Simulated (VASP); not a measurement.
# Be3ZnSe4 in VASP: a series of runs

Be3ZnSe4 is run at these levels: PBE; tasks: single point, relaxation of cell and atoms.

Everything below comes from runs of VASP 6.6.1. Logs are shortened: lines on timing, memory, paths and dates and some standing lists are left out, and cuts for length are marked.

## Step 1: The cell of the first run

The structure is cubic, space group P-43m (No. 215). The conventional cell has a = 5.320 Å, b = 5.320 Å, c = 5.320 Å, α = 90.00°, β = 90.00°, γ = 90.00°. Within 3.0 Å of Be (site symmetry -42m) lie 4 Se at 2.27 Å. Zn (site symmetry -43m) has 4 Se at 2.42 Å within 3.2 Å. Se (site symmetry 3m) has 3 Be at 2.27 Å and 1 Zn at 2.42 Å within 3.0 Å.

## Step 2: Single point, PBE

Input file INCAR:

```
SYSTEM = Be3ZnSe4
PREC = Accurate
ENCUT = 520
EDIFF = 1E-6
ISMEAR = 0
SIGMA = 0.02
LREAL = .FALSE.
LASPH = .TRUE.
NELM = 100
ALGO = Normal
ISIF = 2
LWAVE = .FALSE.
LCHARG = .FALSE.
GGA = PE
NBANDS = 31
```

Input file KPOINTS:

```
regular mesh
0
G
  4 4 4
  0 0 0
```

Input file POSCAR:

```
Be3ZnSe4
1.0
    5.3199647473      0.0000000000      0.0000000000
    0.0000000000      5.3199647473      0.0000000000
    0.0000000000      0.0000000000      5.3199647473
Be Zn Se
3 1 4
Direct
    0.5000000000      0.0000000000      0.0000000000
    0.0000000000      0.0000000000      0.5000000000
    0.0000000000      0.5000000000      0.0000000000
    0.5000000000      0.5000000000      0.5000000000
    0.7627674083      0.2372325917      0.7627674083
    0.7627674083      0.7627674083      0.2372325917
    0.2372325917      0.2372325917      0.2372325917
    0.2372325917      0.7627674083      0.7627674083
```

Potentials or basis: VASP PAW PBE potentials, release 64 (Be, Zn, Se).

Run with:

```console
cat potpaw_PBE.64/Be/POTCAR potpaw_PBE.64/Zn/POTCAR potpaw_PBE.64/Se/POTCAR > POTCAR
mpirun -np 1 vasp_std > vasp.out
```

OUTCAR:

```text
SYSTEM = Be3ZnSe4
   PREC = Accurate
   ENCUT = 520
   EDIFF = 1E-6
   ISMEAR = 0
   LREAL = .FALSE.
   LASPH = .TRUE.
   NELM = 100
   ISIF = 2
   GGA = PE

 ion  position               nearest neighbor table
   1  0.500  0.000  0.000-   5 2.27   6 2.27   7 2.27   8 2.27
   2  0.000  0.000  0.500-   5 2.27   6 2.27   7 2.27   8 2.27
   3  0.000  0.500  0.000-   5 2.27   6 2.27   7 2.27   8 2.27
   4  0.500  0.500  0.500-   5 2.42   6 2.42   7 2.42   8 2.42
   5  0.763  0.237  0.763-   1 2.27   2 2.27   3 2.27   4 2.42
   6  0.763  0.763  0.237-   1 2.27   2 2.27   3 2.27   4 2.42
   7  0.237  0.237  0.237-   1 2.27   2 2.27   3 2.27   4 2.42
   8  0.237  0.763  0.763-   1 2.27   2 2.27   3 2.27   4 2.42

  LATTYP: Found a simple cubic cell.
 ALAT       =     5.3199647473

  Lattice vectors:

 A1 = (   5.3199647473,   0.0000000000,   0.0000000000)
 A2 = (   0.0000000000,   5.3199647473,   0.0000000000)
 A3 = (   0.0000000000,   0.0000000000,   5.3199647473)

Analysis of symmetry for initial positions (statically):
=====================================================================
 Subroutine PRICEL returns:
 Original cell was already a primitive cell.

 Routine SETGRP: Setting up the symmetry group for a
 simple cubic supercell.

 Subroutine GETGRP returns: Found 24 space group operations
 (whereof 24 operations were pure point group operations)
 out of a pool of 48 trial point group operations.

The static configuration has the point symmetry T_d .

Analysis of symmetry for dynamics (positions and initial velocities):
=====================================================================
 Subroutine PRICEL returns:
 Original cell was already a primitive cell.

 Routine SETGRP: Setting up the symmetry group for a
 simple cubic supercell.

 Subroutine GETGRP returns: Found 24 space group operations
 (whereof 24 operations were pure point group operations)
 out of a pool of 48 trial point group operations.

The dynamic configuration has the point symmetry T_d .

 Subroutine INISYM returns: Found 24 space group operations
 (whereof 24 operations are pure point group operations),
 and found     1 'primitive' translations

----------------------------------------------------------------------------------------

                                     Primitive cell

  volume of cell :     150.5658

  direct lattice vectors                    reciprocal lattice vectors
     5.319964747  0.000000000  0.000000000     0.187971170  0.000000000  0.000000000
     0.000000000  5.319964747  0.000000000     0.000000000  0.187971170  0.000000000
[... 91 lines left out ...]
   TEBEG  =    0.0;   TEEND  =   0.0 temperature during run
   PSTRESS=    0.0 pullay stress
   NELECT =      42.0000    total number of electrons
   NUPDOWN=      -1.0000    fix difference up-down
   EMIN   =  10.00;   EMAX   =-10.00  energy-range for DOS
   EFERMI =   0.00;   METHOD = LEGACY
   ISMEAR =     0;   SIGMA  =   0.02  broadening in eV -4-tet -1-fermi 0-gaus
   EFERMI_NEDOS =   21; number of points for ismear=-14 and -15
   IALGO  =     38    algorithm
   IMIX   =      4    mixing-type and parameters
     AMIX     =   0.40;   BMIX     =  1.00
     AMIX_MAG =   1.60;   BMIX_MAG =  1.00
  volume/ion in A,a.u.               =      18.82       127.01
  Fermi-wavevector in a.u.,A,eV,Ry     =   1.069668  2.021380 15.567657  1.144191
  Thomas-Fermi vector in A             =   2.205355
   LORBIT       =      0    0 simple, 1 ext, 2 COOP (PROOUT), +10 PAW based schemes
   GGA     = PE    functional components
   LHFCALC =     F    Hartree Fock is set to
   AEXX    =    0.0000 exact exchange contribution
   IVDW    =     0    specifies the selected vdW correction
   LEPSILON=     F    determine dielectric tensor
   LRPA    =     F    only Hartree local field effects (RPA)
 non-spin polarized calculation
 Gauss-broadening in eV      SIGMA  =   0.02
  energy-cutoff  :      520.00
  volume of cell :      150.57
 maximum number of plane-waves:      4076
 NGX is ok and might be reduce to    40

 number of electron      42.0000029 magnetization

 Free energy of the ion-electron system (eV)
  ---------------------------------------------------
  ext. energy  EPLUGINS =         0.00000000
  ---------------------------------------------------
  free energy    TOTEN  =       -32.38434519 eV

  energy without entropy =      -32.38434519  energy(sigma->0) =      -32.38434519

 E-fermi :   2.8197     XC(G=0):  -9.3296

 val. band max:        2.6820603511   @ k =   0.0000   0.0000   0.0000
 cond. band min:       5.4281070374   @ k =   0.0000   0.0000   0.0000
 fundamental gap:      2.7460466863
 Fermi energy:         2.8197028536

 k-point     1 :       0.0000    0.0000    0.0000
  band No.  band energies     occupation
      1     -10.8581      2.00000
      2      -9.3294      2.00000
      3      -9.3294      2.00000
      4      -9.3294      2.00000
      5      -3.5370      2.00000
      6      -3.5370      2.00000
[... 329 lines left out ...]
     30       8.9216      0.00000
     31       9.0375      0.00000

------------------------ aborting loop because EDIFF is reached ----------------------------------------

  FORCE on cell =-STRESS in cart. coord.  units (eV):
  Direction    XX          YY          ZZ          XY          YZ          ZX
  --------------------------------------------------------------------------------------
  -------------------------------------------------------------------------------------
  Total        0.1973930      0.1973930      0.1973930     -0.0000000     -0.0000000     -0.0000000
  in kB        2.1004678      2.1004678      2.1004678     -0.0000000     -0.0000000     -0.0000000
  external PRESSURE =       2.1004678 kB  Pullay stress =       0.0000000 kB

 VOLUME and BASIS-vectors are now :
 -----------------------------------------------------------------------------
  energy-cutoff  :      520.00
  volume of cell :      150.57
      direct lattice vectors                 reciprocal lattice vectors
     5.319964747  0.000000000  0.000000000     0.187971170  0.000000000  0.000000000
     0.000000000  5.319964747  0.000000000     0.000000000  0.187971170  0.000000000
     0.000000000  0.000000000  5.319964747     0.000000000  0.000000000  0.187971170

 POSITION                                       TOTAL-FORCE (eV/Angst)
 -----------------------------------------------------------------------------------
      2.65998      0.00000      0.00000        -0.000000     -0.000000      0.000000
      0.00000      0.00000      2.65998        -0.000000     -0.000000      0.000000
      0.00000      2.65998      0.00000        -0.000000     -0.000000      0.000000
      2.65998      2.65998      2.65998        -0.000000     -0.000000      0.000000
      4.05790      1.26207      4.05790         0.009603     -0.009603      0.009603
      4.05790      4.05790      1.26207         0.009603      0.009603     -0.009603
      1.26207      1.26207      1.26207        -0.009603     -0.009603     -0.009603
      1.26207      4.05790      4.05790        -0.009603      0.009603      0.009603
 -----------------------------------------------------------------------------------
    total drift:                               -0.000000     -0.000000      0.000000

  FREE ENERGIE OF THE ION-ELECTRON SYSTEM (eV)
  ---------------------------------------------------
  free  energy   TOTEN  =       -32.3843451863 eV

  energy  without entropy=      -32.3843451863  energy(sigma->0) =      -32.38434519
```

OSZICAR:

```text
N       E                     dE             d eps       ncg     rms          rms(c)
DAV:   1     0.253089969009E+03    0.25309E+03   -0.17235E+04   620   0.125E+03
DAV:   2    -0.448090131753E+01   -0.25757E+03   -0.24269E+03   687   0.275E+02
DAV:   3    -0.324197337026E+02   -0.27939E+02   -0.27533E+02   779   0.948E+01
DAV:   4    -0.330993002089E+02   -0.67957E+00   -0.67809E+00   787   0.151E+01
DAV:   5    -0.331063707732E+02   -0.70706E-02   -0.70694E-02   759   0.149E+00    0.736E+00
DAV:   6    -0.324647552753E+02    0.64162E+00   -0.11866E+00   868   0.347E+01    0.531E+00
DAV:   7    -0.323768697923E+02    0.87885E-01   -0.92103E-01   732   0.487E+00    0.192E+00
DAV:   8    -0.323816555259E+02   -0.47857E-02   -0.27992E-02   760   0.105E+00    0.601E-01
DAV:   9    -0.323837993589E+02   -0.21438E-02   -0.61159E-03   749   0.711E-01    0.118E-01
DAV:  10    -0.323842094165E+02   -0.41006E-03   -0.14573E-03   752   0.512E-01    0.516E-02
DAV:  11    -0.323843076723E+02   -0.98256E-04   -0.33759E-04   750   0.218E-01    0.219E-02
DAV:  12    -0.323843427499E+02   -0.35078E-04   -0.84407E-05   704   0.477E-02    0.772E-03
DAV:  13    -0.323843447665E+02   -0.20166E-05   -0.46977E-06   717   0.285E-02    0.281E-03
DAV:  14    -0.323843451863E+02   -0.41980E-06   -0.11374E-06   523   0.975E-03
   1 F= -.32384345E+02 E0= -.32384345E+02  d E =-.142437E-23
```

It took 45 s on 1 thread of AMD EPYC 7R13 (Zen 3), shared host; peak memory 0.22 GiB.

Results:

```yaml
Free_energy: -32.3843 eV
Pressure: 0.2 GPa
Largest_force: 0.017 eV/Å
Band_gap_on_the_k_mesh: 2.75 eV
```

Forces in eV/Å, atoms in the order of the input:
```
Be   0.000  0.000  0.000
Be   0.000  0.000  0.000
Be   0.000  0.000  0.000
Zn   0.000  0.000  0.000
Se   0.010 -0.010  0.010
Se   0.010  0.010 -0.010
Se  -0.010 -0.010 -0.010
Se  -0.010  0.010  0.010
```

## Step 3: Single point, PBE

Input file INCAR:

```
SYSTEM = Be3ZnSe4
PREC = Accurate ; ENCUT = 520
EDIFF = 1E-6 ; ISMEAR = 0
SIGMA = 0.1 ; LREAL = .FALSE.
LASPH = .TRUE. ; NELM = 80
ALGO = Normal ; ISIF = 2
LWAVE = .FALSE. ; LCHARG = .TRUE.
GGA = PE ; LELF = .TRUE.
LVHAR = .TRUE. ; NBANDS = 31
```

KPOINTS is that of step 2.

POSCAR is that of step 2.

Potentials or basis: VASP PAW PBE potentials, release 64 (Be, Zn, Se).

Run with:

```console
cat potpaw_PBE.64/Be/POTCAR potpaw_PBE.64/Zn/POTCAR potpaw_PBE.64/Se/POTCAR > POTCAR
mpirun -np 1 vasp_std > vasp.out
```

It took 43 s on 1 thread of AMD EPYC 7R13 (Zen 3), shared host; peak memory 0.22 GiB.

Results (log left out):

| Item | Value |
| --- | --- |
| Free energy | -32.3843 eV |
| Pressure | 0.2 GPa |
| Largest force | 0.017 eV/Å |
| Band gap on the k mesh | 2.75 eV |

Forces in eV/Å, atoms in the order of the input:
```
Be   0.000  0.000  0.000
Be   0.000  0.000  0.000
Be   0.000  0.000  0.000
Zn   0.000  0.000  0.000
Se   0.010 -0.010  0.010
Se   0.010  0.010 -0.010
Se  -0.010 -0.010 -0.010
Se  -0.010  0.010  0.010
```

Levels at points of the mesh, in eV from the valence-band top:
```tsv
k point	band 17	band 18	band 19	band 20	band 21	band 22	band 23	band 24	band 25	band 26
(0.00, 0.00, 0.00)	-2.42	-2.42	0.00	0.00	0.00	2.75	2.75	2.75	2.95	3.53
(0.50, 0.00, 0.00)	-2.61	-1.75	-1.75	-1.15	-1.15	3.52	4.03	4.96	5.14	5.82
(0.50, 0.50, 0.00)	-2.86	-1.59	-1.08	-0.79	-0.79	4.50	4.63	4.63	5.31	6.54
(0.50, 0.50, 0.50)	-1.20	-1.20	-0.58	-0.58	-0.58	3.10	3.82	3.82	3.82	5.58
```

## Step 4: Relaxation of cell and atoms, PBE

This run uses another cell than the first one, of 18.68 Å³/atom.

Input file INCAR:

```
SYSTEM = Be3ZnSe4
PREC = Accurate
ENCUT = 600
EDIFF = 1E-6
ISMEAR = 0
SIGMA = 0.1
LREAL = .False.
LASPH = .True.
NELM = 60
ALGO = Normal
ISIF = 3
LWAVE = .False.
LCHARG = .False.
GGA = PE
IBRION = 2
NSW = 90
EDIFFG = -0.04
```

Input file KPOINTS:

```
Automatic mesh
0
Gamma
  4 4 4
  0 0 0
```

Input file POSCAR:

```
Be3ZnSe4
1.0
    5.3064095700      0.0000000000      0.0000000000
    0.0000000000      5.3064095700      0.0000000000
    0.0000000000      0.0000000000      5.3064095700
Be Zn Se
3 1 4
Direct
    0.5000000000      0.0000000000      0.0000000000
    0.0000000000      0.0000000000      0.5000000000
    0.0000000000      0.5000000000      0.0000000000
    0.5000000000      0.5000000000      0.5000000000
    0.7500000000      0.2500000000      0.7500000000
    0.7500000000      0.7500000000      0.2500000000
    0.2500000000      0.2500000000      0.2500000000
    0.2500000000      0.7500000000      0.7500000000
```

Run with:

```console
cat potpaw_PBE.64/Be/POTCAR potpaw_PBE.64/Zn/POTCAR potpaw_PBE.64/Se/POTCAR > POTCAR
mpirun -np 1 vasp_std > vasp.out
```

Wall time 1.9 min (1 thread of AMD EPYC 7R13 (Zen 3), shared host); peak memory 0.26 GiB.

It converged, with:

| Property | Result |
| --- | --- |
| Free energy | -32.3843 eV |
| Relaxed volume | 18.84 Å³/atom |
| Relaxed cell | a = 5.322 Å, b = 5.322 Å, c = 5.322 Å, α = 90.00°, β = 90.00°, γ = 90.00° |
| Space group after relaxing (to 0.1 Å) | P-43m (No. 215) |
| Energy gained by relaxing | 55.4 meV/atom |
| Ionic steps | 4 |
| Pressure after relaxing | 0.1 GPa |
| Band gap on the k mesh | 2.75 eV |

Step by step:
```csv
step,energy change (eV),largest force (eV/Å),pressure (GPa),volume (Å³)
1,0.0000,1.9234,2.10,149.42
2,-0.4077,0.3290,-1.50,154.77
3,-0.4119,0.1693,-1.86,155.43
4,-0.4434,0.0224,0.10,150.76
```

Final structure:
```xyz
8
Lattice="5.3222 0.0000 0.0000 0.0000 5.3222 0.0000 0.0000 0.0000 5.3222" Properties=species:S:1:pos:R:3 pbc="T T T"
Be    2.6611    0.0000    0.0000
Be    0.0000    0.0000    2.6611
Be    5.3222    2.6611    0.0000
Zn    2.6611    2.6611    2.6611
Se    4.0611    1.2611    4.0611
Se    4.0611    4.0611    1.2611
Se    1.2611    1.2611    1.2611
Se    1.2611    4.0611    4.0611
```

Levels at points of the mesh, in eV from the valence-band top:
```tsv
k point	band 19	band 20	band 21	band 22	band 23	band 24
(0.00, 0.00, 0.00)	0.00	0.00	0.00	2.75	2.75	2.75
(0.50, 0.00, 0.00)	-1.75	-1.14	-1.14	3.52	4.04	4.95
(0.50, 0.50, 0.00)	-1.08	-0.78	-0.78	4.49	4.62	4.62
(0.50, 0.50, 0.50)	-0.57	-0.57	-0.57	3.08	3.81	3.81
```

A k mesh can miss the band edges.

(Part 1 of 2 ends here.)
